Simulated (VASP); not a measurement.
# Te2Mo (P6_3/mmc) in VASP: a series of runs, part 4 of 4

VASP 6.6.1.

## (6) Relaxation of cell and atoms, PBEsol, target pressure 25 GPa, at which the enthalpy is minimised

This run uses another cell than the first one, of 19.01 Å³/atom.

Contents of INCAR:

```
ALGO = Normal
EDIFF = 1E-7
EDIFFG = -0.004
ENCUT = 500
GGA = PS
GGA_COMPAT = False
IBRION = 2
ISIF = 3
ISMEAR = 0
LASPH = True
LCHARG = False
LREAL = False
LWAVE = False
NELM = 120
NELMIN = 4
NSW = 70
PREC = Accurate
PSTRESS = 250.0
SIGMA = 0.1
```

Contents of KPOINTS:

```
k-points
0
Gamma
  12 12 4
```

Contents of POSCAR:

```
Te2Mo
1.0
    3.2457341287      0.0000000000      0.0000000000
   -1.6228670643      2.8108882094      0.0000000000
    0.0000000000      0.0000000000     12.4991129741
Te Mo
4 2
Direct
    0.3333333333      0.6666666667      0.6033387142
    0.6666666667      0.3333333333      0.1033387142
    0.3333333333      0.6666666667      0.8966612858
    0.6666666667      0.3333333333      0.3966612858
    0.3333333333      0.6666666667      0.2500000000
    0.6666666667      0.3333333333      0.7500000000
```

Potentials or basis: VASP PAW PBE potentials, release 64 (Te, Mo_sv).

Run with:

```sh
cat potpaw_PBE.64/Te/POTCAR potpaw_PBE.64/Mo_sv/POTCAR > POTCAR
mpirun -np 1 vasp_std > vasp.out
```

OUTCAR:

```text
EDIFF = 1E-7
   EDIFFG = -0.004
   ENCUT = 500
   GGA = PS
   IBRION = 2
   ISIF = 3
   ISMEAR = 0
   LASPH = True
   LREAL = False
   NELM = 120
   NELMIN = 4
   NSW = 70
   PREC = Accurate
   PSTRESS = 250.0

 ion  position               nearest neighbor table
   1  0.333  0.667  0.603-   6 2.62   6 2.62   6 2.62   4 3.19   4 3.19   4 3.19   3 3.67
   2  0.667  0.333  0.103-   5 2.62   5 2.62   5 2.62   3 3.19   3 3.19   3 3.19   4 3.67
   3  0.333  0.667  0.897-   6 2.62   6 2.62   6 2.62   2 3.19   2 3.19   2 3.19   1 3.67
   4  0.667  0.333  0.397-   5 2.62   5 2.62   5 2.62   1 3.19   1 3.19   1 3.19   2 3.67
   5  0.333  0.667  0.250-   2 2.62   4 2.62   2 2.62   4 2.62   2 2.62   4 2.62
   6  0.667  0.333  0.750-   1 2.62   3 2.62   1 2.62   3 2.62   1 2.62   3 2.62

  LATTYP: Found a hexagonal cell.
 ALAT       =     3.2457341287
 C/A-ratio  =     3.8509355599

  Lattice vectors:

 A1 = (   3.2457341287,   0.0000000000,   0.0000000000)
 A2 = (  -1.6228670643,   2.8108882094,   0.0000000000)
 A3 = (   0.0000000000,   0.0000000000,  12.4991129741)

Analysis of symmetry for initial positions (statically):
=====================================================================
 Subroutine PRICEL returns:
 Original cell was already a primitive cell.

 Routine SETGRP: Setting up the symmetry group for a
 hexagonal supercell.

 Subroutine GETGRP returns: Found 24 space group operations
 (whereof 12 operations were pure point group operations)
 out of a pool of 24 trial point group operations.

The static configuration has the point symmetry D_3d.
 The point group associated with its full space group is D_6h.

Analysis of symmetry for dynamics (positions and initial velocities):
=====================================================================
 Subroutine PRICEL returns:
 Original cell was already a primitive cell.

 Routine SETGRP: Setting up the symmetry group for a
 hexagonal supercell.

 Subroutine GETGRP returns: Found 24 space group operations
 (whereof 12 operations were pure point group operations)
 out of a pool of 24 trial point group operations.

The dynamic configuration has the point symmetry D_3d.
 The point group associated with its full space group is D_6h.

 Subroutine INISYM returns: Found 24 space group operations
 (whereof 12 operations are pure point group operations),
 and found     1 'primitive' translations

----------------------------------------------------------------------------------------

                                     Primitive cell

  volume of cell :     114.0344

  direct lattice vectors                    reciprocal lattice vectors
     3.245734129  0.000000000  0.000000000     0.308096708  0.177879717  0.000000000
    -1.622867064  2.810888209  0.000000000     0.000000000  0.355759435  0.000000000
     0.000000000  0.000000000 12.499112974     0.000000000  0.000000000  0.080005677

  length of vectors
     3.245734129  3.245734129 12.499112974     0.355759435  0.355759435  0.080005677

  position of ions in fractional coordinates (direct lattice)
     0.333333333  0.666666667  0.603338714
     0.666666667  0.333333333  0.103338714
[... 37 lines left out ...]

 Found     57 irreducible k-points:

 Following reciprocal coordinates:
            Coordinates               Weight
  0.000000  0.000000  0.000000      1.000000
  0.083333  0.000000  0.000000      6.000000
  0.166667  0.000000  0.000000      6.000000
  0.250000  0.000000  0.000000      6.000000
  0.333333  0.000000  0.000000      6.000000
  0.416667  0.000000  0.000000      6.000000
[... 16 lines left out ...]
  0.250000  0.000000  0.250000     12.000000
  0.333333  0.000000  0.250000     12.000000
 [... further k-points ...]
   k-points           NKPTS =     57   k-points in BZ     NKDIM =     57   number of bands    NBANDS=     31
   number of dos      NEDOS =    301   number of ions     NIONS =      6
   total plane-waves  NPLWV =  55296
   dimension x,y,z NGX =    24 NGY =   24 NGZ =   96
   dimension x,y,z NGXF=    48 NGYF=   48 NGZF=  192
   ions per type =               4   2
   NGX,Y,Z   is equivalent  to a cutoff of  12.29, 12.29, 12.77 a.u.
   NGXF,Y,Z  is equivalent  to a cutoff of  24.59, 24.59, 25.54 a.u.
 SYSTEM =  unknown system
   PREC   = accura    normal or accurate (medium, high low for compatibility)
   ISTART =      0    job   : 0-new  1-cont  2-samecut
   ICHARG =      2    charge: 1-file 2-atom 10-const
   ISPIN  =      1    spin polarized calculation?
   LNONCOLLINEAR =      F non collinear calculations
   LSORBIT =      F    spin-orbit coupling
   LASPH  =      T    aspherical Exc in radial PAW
   ENCUT  =  500.0 eV  36.75 Ry    6.06 a.u.   5.92  5.92 22.79*2*pi/ulx,y,z
   NELM   =    120;   NELMIN=  4; NELMDL= -5     # of ELM steps
   EDIFF  = 0.1E-06   stopping-criterion for ELM
   LREAL  =      F    real-space projection
   EDIFFG = -.4E-02   stopping-criterion for IOM
   NSW    =     70    number of steps for IOM
   IBRION =      2    ionic relax: 0-MD 1-quasi-New 2-CG
   NFREE  =      1    steps in history (QN), initial steepest desc. (CG)
   ISIF   =      3    stress and relaxation
   ISYM   =      2    0-nonsym 1-usesym 2-fastsym
   POTIM  = 0.5000    time-step for ionic-motion
   TEBEG  =    0.0;   TEEND  =   0.0 temperature during run
   PSTRESS=  250.0 pullay stress
   NELECT =      52.0000    total number of electrons
   NUPDOWN=      -1.0000    fix difference up-down
   EMIN   =  10.00;   EMAX   =-10.00  energy-range for DOS
   EFERMI =   0.00;   METHOD = LEGACY
   ISMEAR =     0;   SIGMA  =   0.10  broadening in eV -4-tet -1-fermi 0-gaus
   EFERMI_NEDOS =   21; number of points for ismear=-14 and -15
   IALGO  =     38    algorithm
   IMIX   =      4    mixing-type and parameters
     AMIX     =   0.40;   BMIX     =  1.00
     AMIX_MAG =   1.60;   BMIX_MAG =  1.00
  volume/ion in A,a.u.               =      19.01       128.26
  Fermi-wavevector in a.u.,A,eV,Ry     =   1.260078  2.381202 21.603278  1.587796
  Thomas-Fermi vector in A             =   2.393606
   LORBIT       =      0    0 simple, 1 ext, 2 COOP (PROOUT), +10 PAW based schemes
   GGA     = PS    functional components
   LHFCALC =     F    Hartree Fock is set to
   AEXX    =    0.0000 exact exchange contribution
   IVDW    =     0    specifies the selected vdW correction
   LEPSILON=     F    determine dielectric tensor
   LRPA    =     F    only Hartree local field effects (RPA)
 conjugate gradient relaxation of ions
 non-spin polarized calculation
 Gauss-broadening in eV      SIGMA  =   0.10
  energy-cutoff  :      500.00
  volume of cell :      114.03
 maximum number of plane-waves:      2926
 NGX is ok and might be reduce to    24

--------------------------------------- Ionic step        1  -------------------------------------------

 number of electron      51.9999992 magnetization

 Free energy of the ion-electron system (eV)
  ---------------------------------------------------
  ext. energy  EPLUGINS =         0.00000000
  ---------------------------------------------------
  free energy    TOTEN  =       -37.48542024 eV

  energy without entropy =      -37.48067270  energy(sigma->0) =      -37.48304647

------------------------ aborting loop because EDIFF is reached ----------------------------------------

  FORCE on cell =-STRESS in cart. coord.  units (eV):
  Direction    XX          YY          ZZ          XY          YZ          ZX
  --------------------------------------------------------------------------------------
  -------------------------------------------------------------------------------------
  Total       17.9617566     17.9617566     18.0123882      0.0000000     -0.0000000     -0.0000000
  in kB      252.3618365    252.3618365    253.0732081      0.0000000     -0.0000000     -0.0000000
  external PRESSURE =       2.5989604 kB  Pullay stress =     250.0000000 kB
[... 113 lines left out ...]
--------------------------------------- Ionic step        4  -------------------------------------------

 number of electron      51.9999993 magnetization

 Free energy of the ion-electron system (eV)
  ---------------------------------------------------
  ext. energy  EPLUGINS =         0.00000000
  ---------------------------------------------------
  free energy    TOTEN  =       -37.50113472 eV

  energy without entropy =      -37.49639256  energy(sigma->0) =      -37.49876364

 E-fermi :  12.6264     XC(G=0): -12.0613

 val. band max:       12.6028455334   @ k =   0.0833   0.0000   0.5000
 cond. band min:      12.6712603143   @ k =   0.2500   0.2500   0.0000
 fundamental gap:      0.0684147809
 Fermi energy:        12.6263978776

 k-point     1 :       0.0000    0.0000    0.0000
  band No.  band energies     occupation
      1     -48.3886      2.00000
      2     -48.3886      2.00000
      3     -22.7673      2.00000
      4     -22.7670      2.00000
      5     -22.4018      2.00000
      6     -22.4018      2.00000
[... 805 lines left out ...]
     30      14.2864      0.00000
     31      14.9674      0.00000

 [... further k-points ...]
[... 5 lines left out ...]
  --------------------------------------------------------------------------------------
  -------------------------------------------------------------------------------------
  Total       17.8162430     17.8162430     17.8014722      0.0000000     -0.0000000      0.0000000
  in kB      250.0984860    250.0984860    249.8911382      0.0000000     -0.0000000      0.0000000
  external PRESSURE =       0.0293700 kB  Pullay stress =     250.0000000 kB
[... 25 lines left out ...]
  energy  without entropy=      -37.4963925570  energy(sigma->0) =      -37.49876364

  enthalpy is  TOTEN    =       -19.6919075435 eV   P V=       17.8092271728

 reached required accuracy - stopping structural energy minimisation
```

Run time: 14 min. Hardware: 1 thread of Oxide Virtual Turin-like, shared host; peak memory 0.3 GiB.

What came out:

```yaml
Free_energy: -37.5011 eV
Relaxed_volume: 19.02 Å³/atom
Relaxed_cell: a = 3.247 Å, b = 3.247 Å, c = 12.503 Å, α = 90.00°, β = 90.00°, γ = 120.00°
Space_group_after_relaxing_to_0.1_Å: P6_3/mmc (No. 194)
Energy_change_on_relaxing_the_run_minimises_the_enthalpy: -2.6 meV/atom
Ionic_steps: 4
Pressure_after_relaxing: 25.0 GPa
Band_gap_on_the_k_mesh: zero (bands 26 and 27 overlap by 0.88 eV)
```

Forces in eV/Å, atoms in the order of the input:
```
Te   0.000  0.000 -0.003
Te   0.000  0.000 -0.003
Te   0.000  0.000  0.003
Te   0.000  0.000  0.003
Mo   0.000  0.000  0.000
Mo   0.000  0.000  0.000
```

The path:
```csv
step,energy change (eV),largest force (eV/Å),pressure (GPa),volume (Å³)
1,0.0000,0.0342,25.26,114.03
2,-0.0784,0.0671,24.15,114.54
3,-0.0192,0.0099,24.98,114.16
4,-0.0157,0.0029,25.00,114.13
```

Final structure:
```cif
data_structure
_symmetry_space_group_name_H-M 'P 1'
_symmetry_Int_Tables_number 1
_cell_length_a 3.2467
_cell_length_b 3.2467
_cell_length_c 12.5028
_cell_angle_alpha 90.000
_cell_angle_beta 90.000
_cell_angle_gamma 120.000
_cell_volume 114.13
loop_
_atom_site_label
_atom_site_type_symbol
_atom_site_fract_x
_atom_site_fract_y
_atom_site_fract_z
_atom_site_occupancy
Te1 Te 0.33333 0.66667 0.60327 1
Te2 Te 0.66667 0.33333 0.10327 1
Te3 Te 0.33333 0.66667 0.89673 1
Te4 Te 0.66667 0.33333 0.39673 1
Mo1 Mo 0.33333 0.66667 0.25000 1
Mo2 Mo 0.66667 0.33333 0.75000 1
```

Levels at points of the mesh, in eV from the Fermi level:
| k point | band 23 | band 24 | band 25 | band 26 | band 27 | band 28 | band 29 | band 30 |
| --- | --- | --- | --- | --- | --- | --- | --- | --- |
| (0.00, 0.00, 0.00) | -1.22 | -1.22 | -0.10 | 0.37 | 2.94 | 2.94 | 3.02 | 3.02 |
| (0.50, 0.00, 0.00) | -1.98 | -1.97 | -1.32 | 0.05 | 1.09 | 1.41 | 1.52 | 2.03 |
| (0.00, 0.00, 0.50) | -1.29 | -1.29 | 0.08 | 0.08 | 2.96 | 2.96 | 2.96 | 2.96 |
| (0.50, 0.00, 0.50) | -1.88 | -1.88 | -0.69 | -0.69 | 1.43 | 1.43 | 1.54 | 1.54 |

Caveat: the cell is relaxed towards a set pressure, so the run minimises the enthalpy, not the energy; the PAW data sets were made with another functional, which shifts forces and pressure a little; spin-orbit coupling is left out, which moves the levels of the heavy elements.

## (7) Overview

| task | cell | gap on the mesh (eV) | pressure (GPa) | largest force (eV/Å) |
| --- | --- | --- | --- | --- |
| relaxation of cell and atoms | relaxed to 18.75 GPa from a = 3.292, b = 3.292, c = 12.630 Å, angles 90.0, 90.0, 120.0°, 6 atoms, atomic positions A | none | 18.7 | - |
| relaxation of cell and atoms | relaxed to 25 GPa from a = 3.292, b = 3.292, c = 12.630 Å, angles 90.0, 90.0, 120.0°, 6 atoms, atomic positions A | none | 25.0 | - |
| single point | a = 3.449, b = 3.449, c = 13.453 Å, angles 90.0, 90.0, 120.0°, 6 atoms, atomic positions B | 0.48 | 3.1 | 0.03 |
| single point | a = 3.494, b = 3.494, c = 14.003 Å, angles 90.0, 90.0, 120.0°, 6 atoms, atomic positions C | 0.76 | 0.1 | 0.03 |
| relaxation of cell and atoms | relaxed to 25 GPa from a = 3.246, b = 3.246, c = 12.499 Å, angles 90.0, 90.0, 120.0°, 6 atoms, atomic positions D | none | 25.0 | - |

Alike in all rows: level PBEsol; potentials or basis VASP PAW PBE potentials, release 64 (Te, Mo_sv); no spin polarisation; k mesh 12 × 12 × 4; cutoff (eV) 500; smearing gaussian 0.1 eV.

Caveats: the PAW data sets were made with another functional, which shifts forces and pressure a little; spin-orbit coupling is left out, which moves the levels of the heavy elements; the cell is relaxed towards a set pressure, so the run minimises the enthalpy, not the energy (at least some runs); this functional lacks dispersion, which binds layers or chains, so the pressure and a relaxed spacing across them are unreliable (at least some runs); the cell stands under pressure (at least some runs).

Total energies depend on the potentials used, so only differences within one code and one set of settings carry meaning.

The gap in the log of VASP goes by the Fermi energy; the results here count the filled bands.